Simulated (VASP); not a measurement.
# RaCl2 (R-3m) in VASP: notebook

RaCl2 is run at these levels: PBEsol; tasks: single point.

Everything below comes from runs of VASP 6.6.1. Logs are shortened: lines on timing, memory, paths and dates and some standing lists are left out, and cuts for length are marked.

## (1) The cell of the first run

It takes space group R-3m (No. 166, trigonal). Conventional cell: a = 4.955 Å, b = 4.955 Å, c = 22.470 Å, α = 90.00°, β = 90.00°, γ = 120.00°. Within 4.5 Å of Ra (site symmetry -3m) lie 6 Cl at 3.39 Å. Cl (site symmetry 3m) has 3 Ra at 3.39 Å and 12 Cl at 4.64 to 4.95 Å within 5.0 Å.

## (2) Single point, PBEsol

Contents of INCAR:

```
ALGO = Normal ; EDIFF = 1E-6
ENCUT = 520 ; GGA = PS
ISIF = 2 ; ISMEAR = 0
LASPH = T ; LCHARG = F
LREAL = F ; LWAVE = F
NBANDS = 19 ; NELM = 60
PREC = Accurate ; SIGMA = 0.05
```

Contents of KPOINTS:

```
k-points
0
Gamma
  4 4 4
```

Contents of POSCAR:

```
RaCl2
1.0
    2.4773251161      1.4302843227      7.4898868445
   -2.4773251161      1.4302843227      7.4898868445
    0.0000000000     -2.8605686453      7.4898868445
Ra Cl
1 2
Direct
    0.0000000000      0.0000000000      0.0000000000
    0.2520000000      0.2520000000      0.2520000000
    0.7480000000      0.7480000000      0.7480000000
```

Potentials or basis: VASP PAW PBE potentials, release 64 (Ra_sv, Cl).

Started as:

```
> cat potpaw_PBE.64/Ra_sv/POTCAR potpaw_PBE.64/Cl/POTCAR > POTCAR
> mpirun -np 1 vasp_std > vasp.out
```

OUTCAR:

```text
EDIFF = 1E-6
   ENCUT = 520
   GGA = PS
   ISIF = 2
   ISMEAR = 0
   LASPH = T
   LREAL = F
   NELM = 60
   PREC = Accurate

 ion  position               nearest neighbor table
   1  0.000  0.000  0.000-
   2  0.252  0.252  0.252-
   3  0.748  0.748  0.748-

  LATTYP: Found a trigonal (rhomboedric) cell.
 ALAT       =     8.0175593492
 COS(alpha) =     0.8090535273

  Lattice vectors:

 A1 = (   2.4773251161,   1.4302843227,   7.4898868445)
 A2 = (  -2.4773251161,   1.4302843227,   7.4898868445)
 A3 = (   0.0000000000,  -2.8605686453,   7.4898868445)

Analysis of symmetry for initial positions (statically):
=====================================================================
 Subroutine PRICEL returns:
 Original cell was already a primitive cell.

 Routine SETGRP: Setting up the symmetry group for a
 trigonal (rhombohedral) supercell.

 Subroutine GETGRP returns: Found 12 space group operations
 (whereof 12 operations were pure point group operations)
 out of a pool of 12 trial point group operations.

The static configuration has the point symmetry D_3d.

Analysis of symmetry for dynamics (positions and initial velocities):
=====================================================================
 Subroutine PRICEL returns:
 Original cell was already a primitive cell.

 Routine SETGRP: Setting up the symmetry group for a
 trigonal (rhombohedral) supercell.

 Subroutine GETGRP returns: Found 12 space group operations
 (whereof 12 operations were pure point group operations)
 out of a pool of 12 trial point group operations.

The dynamic configuration has the point symmetry D_3d.

 Subroutine INISYM returns: Found 12 space group operations
 (whereof 12 operations are pure point group operations),
 and found     1 'primitive' translations

----------------------------------------------------------------------------------------

                                     Primitive cell

  volume of cell :     159.2326

  direct lattice vectors                    reciprocal lattice vectors
     2.477325116  1.430284323  7.489886844     0.201830594  0.116526948  0.044504455
    -2.477325116  1.430284323  7.489886844    -0.201830594  0.116526948  0.044504455
[... 68 lines left out ...]
   ICHARG =      2    charge: 1-file 2-atom 10-const
   ISPIN  =      1    spin polarized calculation?
   LNONCOLLINEAR =      F non collinear calculations
   LSORBIT =      F    spin-orbit coupling
   LASPH  =      T    aspherical Exc in radial PAW
   ENCUT  =  520.0 eV  38.22 Ry    6.18 a.u.  14.91 14.91 14.91*2*pi/ulx,y,z
   NELM   =     60;   NELMIN=  2; NELMDL= -5     # of ELM steps
   EDIFF  = 0.1E-05   stopping-criterion for ELM
   LREAL  =      F    real-space projection
   EDIFFG = 0.1E-04   stopping-criterion for IOM
   NSW    =      0    number of steps for IOM
   IBRION =     -1    ionic relax: 0-MD 1-quasi-New 2-CG
   NFREE  =      0    steps in history (QN), initial steepest desc. (CG)
   ISIF   =      2    stress and relaxation
   ISYM   =      2    0-nonsym 1-usesym 2-fastsym
   POTIM  = 0.5000    time-step for ionic-motion
   TEBEG  =    0.0;   TEEND  =   0.0 temperature during run
   PSTRESS=    0.0 pullay stress
   NELECT =      24.0000    total number of electrons
   NUPDOWN=      -1.0000    fix difference up-down
   EMIN   =  10.00;   EMAX   =-10.00  energy-range for DOS
   EFERMI =   0.00;   METHOD = LEGACY
   ISMEAR =     0;   SIGMA  =   0.05  broadening in eV -4-tet -1-fermi 0-gaus
   EFERMI_NEDOS =   21; number of points for ismear=-14 and -15
   IALGO  =     38    algorithm
   IMIX   =      4    mixing-type and parameters
     AMIX     =   0.40;   BMIX     =  1.00
     AMIX_MAG =   1.60;   BMIX_MAG =  1.00
  volume/ion in A,a.u.               =      53.08       358.18
  Fermi-wavevector in a.u.,A,eV,Ry     =   0.871234  1.646393 10.327475  0.759048
  Thomas-Fermi vector in A             =   1.990312
   LORBIT       =      0    0 simple, 1 ext, 2 COOP (PROOUT), +10 PAW based schemes
   GGA     = PS    functional components
   LHFCALC =     F    Hartree Fock is set to
   AEXX    =    0.0000 exact exchange contribution
   IVDW    =     0    specifies the selected vdW correction
   LEPSILON=     F    determine dielectric tensor
   LRPA    =     F    only Hartree local field effects (RPA)
 non-spin polarized calculation
 Gauss-broadening in eV      SIGMA  =   0.05
  energy-cutoff  :      520.00
  volume of cell :      159.23
 maximum number of plane-waves:      4318
   NGX = 29   NGY = 29   NGZ = 29

 number of electron      24.0000000 magnetization

 Free energy of the ion-electron system (eV)
  ---------------------------------------------------
  ext. energy  EPLUGINS =         0.00000000
  ---------------------------------------------------
  free energy    TOTEN  =       -12.10358800 eV

  energy without entropy =      -12.10358800  energy(sigma->0) =      -12.10358800

 E-fermi :  -2.3216     XC(G=0):  -6.3064

 val. band max:       -2.5382203138   @ k =   0.0000   0.0000   0.0000
 cond. band min:       1.8647378549   @ k =   0.0000   0.0000   0.0000
 fundamental gap:      4.4029581687
 Fermi energy:        -2.3215607704

 k-point     1 :       0.0000    0.0000    0.0000
  band No.  band energies     occupation
      1     -30.1552      2.00000
      2     -14.5439      2.00000
      3     -14.4907      2.00000
      4     -11.7225      2.00000
      5     -11.7225      2.00000
      6     -11.6004      2.00000
[... 263 lines left out ...]
      6     -11.5993      2.00000
[... 11 lines left out ...]
     18       5.0587      0.00000
     19       5.0587      0.00000

------------------------ aborting loop because EDIFF is reached ----------------------------------------

  FORCE on cell =-STRESS in cart. coord.  units (eV):
  Direction    XX          YY          ZZ          XY          YZ          ZX
  --------------------------------------------------------------------------------------
  -------------------------------------------------------------------------------------
  Total       -2.8438389     -2.8438389     -4.0983228      0.0000000     -0.0000000      0.0000000
  in kB      -28.6143367    -28.6143367    -41.2367905      0.0000000     -0.0000000      0.0000000
  external PRESSURE =     -32.8218213 kB  Pullay stress =       0.0000000 kB

 VOLUME and BASIS-vectors are now :
 -----------------------------------------------------------------------------
  energy-cutoff  :      520.00
  volume of cell :      159.23
      direct lattice vectors                 reciprocal lattice vectors
     2.477325116  1.430284323  7.489886844     0.201830594  0.116526948  0.044504455
    -2.477325116  1.430284323  7.489886844    -0.201830594  0.116526948  0.044504455
     0.000000000 -2.860568645  7.489886844     0.000000000 -0.233053896  0.044504455

 POSITION                                       TOTAL-FORCE (eV/Angst)
 -----------------------------------------------------------------------------------
      0.00000      0.00000      0.00000         0.000000     -0.000000     -0.000000
      0.00000      0.00000      5.66235         0.000000      0.000000      1.062918
      0.00000      0.00000     16.80731         0.000000     -0.000000     -1.062918
 -----------------------------------------------------------------------------------
    total drift:                               -0.000000      0.000000     -0.000000

  FREE ENERGIE OF THE ION-ELECTRON SYSTEM (eV)
  ---------------------------------------------------
  free  energy   TOTEN  =       -12.1035880048 eV

  energy  without entropy=      -12.1035880048  energy(sigma->0) =      -12.10358800
```

OSZICAR:

```text
N       E                     dE             d eps       ncg     rms          rms(c)
DAV:   1     0.189109691713E+03    0.18911E+03   -0.89340E+03   494   0.101E+03
DAV:   2     0.105976677120E+02   -0.17851E+03   -0.17358E+03   714   0.208E+02
DAV:   3    -0.121101223622E+02   -0.22708E+02   -0.22645E+02   612   0.821E+01
DAV:   4    -0.126701807252E+02   -0.56006E+00   -0.55941E+00   796   0.154E+01
DAV:   5    -0.126801327524E+02   -0.99520E-02   -0.99509E-02   728   0.158E+00    0.669E+00
DAV:   6    -0.120889086143E+02    0.59122E+00   -0.12826E+00   607   0.449E+00    0.444E+00
DAV:   7    -0.120723835955E+02    0.16525E-01   -0.30273E-01   653   0.233E+00    0.363E+00
DAV:   8    -0.120966198180E+02   -0.24236E-01   -0.30022E-02   708   0.101E+00    0.140E+00
DAV:   9    -0.121012627844E+02   -0.46430E-02   -0.25004E-03   630   0.281E-01    0.598E-01
DAV:  10    -0.121032855467E+02   -0.20228E-02   -0.20720E-03   547   0.241E-01    0.786E-02
DAV:  11    -0.121034965715E+02   -0.21102E-03   -0.11351E-04   645   0.589E-02    0.649E-02
DAV:  12    -0.121035794227E+02   -0.82851E-04   -0.66807E-05   542   0.425E-02    0.389E-02
DAV:  13    -0.121035873729E+02   -0.79502E-05   -0.10384E-05   656   0.158E-02    0.380E-03
DAV:  14    -0.121035880048E+02   -0.63183E-06   -0.63553E-07   499   0.437E-03
   1 F= -.12103588E+02 E0= -.12103588E+02  d E =-.310469E-11
```

Wall time 70 s (1 thread of AMD EPYC 9R45 (Zen 5), shared host); peak memory 0.46 GiB.

Results:

```yaml
Free_energy: -12.1036 eV
Pressure: -3.3 GPa
Largest_force: 1.063 eV/Å
Band_gap_on_the_k_mesh: 4.40 eV
```

Forces in eV/Å, atoms in the order of the input:
```
Ra   0.000  0.000  0.000
Cl   0.000  0.000  1.063
Cl   0.000  0.000 -1.063
```

Caveat: the cell stands under tension; the PAW data sets were made with another functional, which shifts forces and pressure a little; spin-orbit coupling is left out, which moves the levels of the heavy elements.

(Part 1 of 2 ends here.)
